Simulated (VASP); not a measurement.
Input of a VASP 6.6.1 run:

The input INCAR:

```
PREC = Accurate ; ENCUT = 500
EDIFF = 1E-6 ; ISMEAR = 0
SIGMA = 0.01 ; LREAL = F
LASPH = T ; NELM = 120
ALGO = Normal ; ISIF = 2
LWAVE = F ; LCHARG = F
GGA = PE ; NBANDS = 21
GGA_COMPAT = F
```

KPOINTS

```
Automatic mesh
0
Gamma
  6 6 6
```

File POSCAR:

```
BiB2As
1.0
    1.7902195957      1.0335837655      5.8724563503
   -1.7902195957      1.0335837655      5.8724563503
    0.0000000000     -2.0671675309      5.8724563503
As Bi B
1 1 2
Direct
    0.0018283048      0.0018283048      0.0018283048
    0.4992830378      0.4992830378      0.4992830378
    0.6327164512      0.6327164512      0.6327164512
    0.1161722063      0.1161722063      0.1161722063
```

Potentials or basis: VASP PAW PBE potentials, release 64 (As, Bi_d, B).

The run is started by

```sh
$ cat potpaw_PBE.64/As/POTCAR potpaw_PBE.64/Bi_d/POTCAR potpaw_PBE.64/B/POTCAR > POTCAR
$ mpirun -np 1 vasp_std > vasp.out
```

(1) Estimate the pressure.

(2) Estimate the band gap on the k mesh.

(3) What does it give for the largest force?

Answers

(1) 7.0 GPa.

(2) 0.41 eV (least direct gap 0.79 eV).

(3) 0.213 eV/Å.

Caveat: the cell stands under pressure; spin-orbit coupling is left out, which moves the levels of the heavy elements.

The PBE single point behind this (4 atoms in its input) took 2.3 min (wall time) on one MPI rank of Intel Xeon 8481C. The host was shared with other jobs.
